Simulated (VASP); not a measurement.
Crystal: Ho2O.

```
Ho O
1.0
     4.15195    0.00000    0.00000
    -2.07598    3.59570    0.00000
     0.00000    0.00000    8.04143
Ho O
4 2
Direct
  0.66667 0.33333 0.25000
  0.33333 0.66667 0.75000
  0.00000 0.00000 0.00000
  0.00000 0.00000 0.50000
  0.00000 0.00000 0.25000
  0.00000 0.00000 0.75000
```

The cell was generated, and may not be a known phase.

```yaml
Program: VASP 6.6.1
Task: relaxation of cell and atoms
Functional: PBE
Potentials_or_basis: VASP PAW PBE potentials, release 64 (Ho_3, O), 4f in core
Cutoff: 600 eV
k_mesh: 5 × 5 × 2
Occupations: gaussian, width 0.2 eV
Spin: no spin polarisation
```

At the start: pressure 19.6 GPa; volume 20.01 Å³/atom.

Where does the relaxation end?

Over 10 steps the energy falls by 519.8 meV/atom and the volume is 22.05 Å³/atom (+10.2 %); space group P6_3/mmc (No. 194, to 0.1 Å) before and after.

Step by step:
```tsv
step	energy change (eV)	largest force (eV/Å)	pressure (GPa)	volume (Å³)
1	0.0000	0.0000	19.58	120.05
2	-1.3038	0.0000	-12.02	164.27
3	-2.1504	0.0000	-4.19	141.19
4	-2.5699	0.0000	-0.68	132.19
5	-2.7541	0.0000	5.73	122.40
6	-2.8986	0.0000	6.22	122.27
7	-2.9031	0.0000	7.52	121.98
8	-3.0983	0.0000	2.29	128.98
9	-3.1189	0.0000	0.05	132.61
10	-3.1190	0.0000	0.22	132.32
```

Final structure:
```
Ho O
1.0
     3.77590    0.00000    0.00000
    -1.88795    3.27002    0.00000
     0.00000    0.00000   10.71657
Ho O
4 2
Direct
  0.66667 0.33333 0.25000
  0.33333 0.66667 0.75000
  0.00000 0.00000 0.00000
  0.00000 0.00000 0.50000
  0.00000 0.00000 0.25000
  0.00000 0.00000 0.75000
```

Caveat: the k points lie up to 0.38 Å⁻¹ apart in the final cell, too coarse for converged energies and pressures of a metal; a cell axis changed by over 15 % at a fixed basis, so the end point is rough; the run has no spin polarisation.

Timing: the PBE cell relaxation behind this (6 atoms in its input) needed 8.9 min on one MPI rank of Intel Xeon Platinum 8259CL (Skylake/Cascade Lake). The command was `mpirun -np 1 vasp_std > vasp.out`. The host was shared with other jobs.
